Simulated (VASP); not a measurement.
Here is a VASP 6.6.1 calculation.

Contents of INCAR:

```
PREC = Accurate ; ENCUT = 600
EDIFF = 1E-6 ; ISMEAR = 0
SIGMA = 0.15 ; LREAL = F
LASPH = T ; NELM = 120
ALGO = Normal ; ISIF = 2
LWAVE = F ; LCHARG = F
GGA = PE ; NBANDS = 15
GGA_COMPAT = F
```

The input KPOINTS:

```
Automatic mesh
0
Gamma
  24 24 24
```

The input POSCAR:

```
TaN
1.0
    0.0000000000      2.2086347780      2.2086347780
    2.2086347780      0.0000000000      2.2086347780
    2.2086347780      2.2086347780      0.0000000000
Ta N
1 1
Direct
    0.4982294217      0.4982294217      0.4982294217
    0.0228730205      0.0228730205      0.0228730205
```

Potentials or basis: VASP PAW PBE potentials, release 64 (Ta_pv, N).

Command:

```bash
$ cat potpaw_PBE.64/Ta_pv/POTCAR potpaw_PBE.64/N/POTCAR > POTCAR
$ mpirun -np 1 vasp_std > vasp.out
```

Task: Predict the pressure.

Result: 6.3 GPa.

Task: Estimate the largest force.

Result: 1.566 eV/Å.

Task: Predict the band gap on the k mesh.

Result: Zero (bands 8 and 9 overlap by 3.73 eV).

Forces in eV/Å, atoms in the order of the input:
```
Ta   0.904  0.904  0.904
N   -0.904 -0.904 -0.904
```

Caveat: the cell differs from its parent crystal (atoms displaced along a vibrational mode); the cell stands under pressure; spin-orbit coupling is left out, which moves the levels of the heavy elements; forces of over 1 eV/Å act on the atoms, so gaps and moduli don't describe the material at rest.

Time and hardware: the PBE single point behind this (2 atoms in its input) took 5.8 min of wall time on one MPI rank of virtual AMD Turin. The host was shared with other jobs.
